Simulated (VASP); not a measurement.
## Ge: single point with LDA

Ge:

```
Ge
1.0
     2.99111    0.00000    0.00000
    -1.51052    2.58168    0.00000
     0.00000    0.00000    4.72760
Ge
2
Direct
  0.66655 0.33345 0.25000
  0.33345 0.66655 0.75000
```

This isn't the form of Ge at room conditions, which is diamond.

```yaml
Program: VASP 6.6.1
Task: single point
Functional: LDA
Potentials_or_basis: VASP PAW LDA potentials, release 64 (Ge_d)
Cutoff: 500 eV
k_mesh: 13 × 13 × 7
Occupations: fermi-dirac, width 0.1 eV
Spin: no spin polarisation
Dipole_correction: no
Further_INCAR_settings: ALGO = Normal; EDIFF = 1e-06; NBANDS = 21
```

```json
{
 "Pressure": "-1.3 GPa",
 "Band gap on the k mesh": "zero (bands 14 and 15 overlap by 9.05 eV)"
}
```

Stress tensor (GPa, compression positive):
```
-1.06  0.05  0.00
 0.05 -1.00  0.00
 0.00  0.00 -1.74
```

Levels at points of the mesh, in eV from the Fermi level:
```tsv
k point	band 10	band 11	band 12	band 13	band 14	band 15	band 16	band 17	band 18	band 19
(0.00, 0.00, 0.00)	-24.75	-13.49	-7.65	-5.62	6.39	6.50	8.47	8.58	9.83	11.33
```

Wall time 64 s on 1 thread of Intel(R) Xeon(R) Processor (Emerald Rapids), with other jobs on the host, peak memory 0.22 GiB.
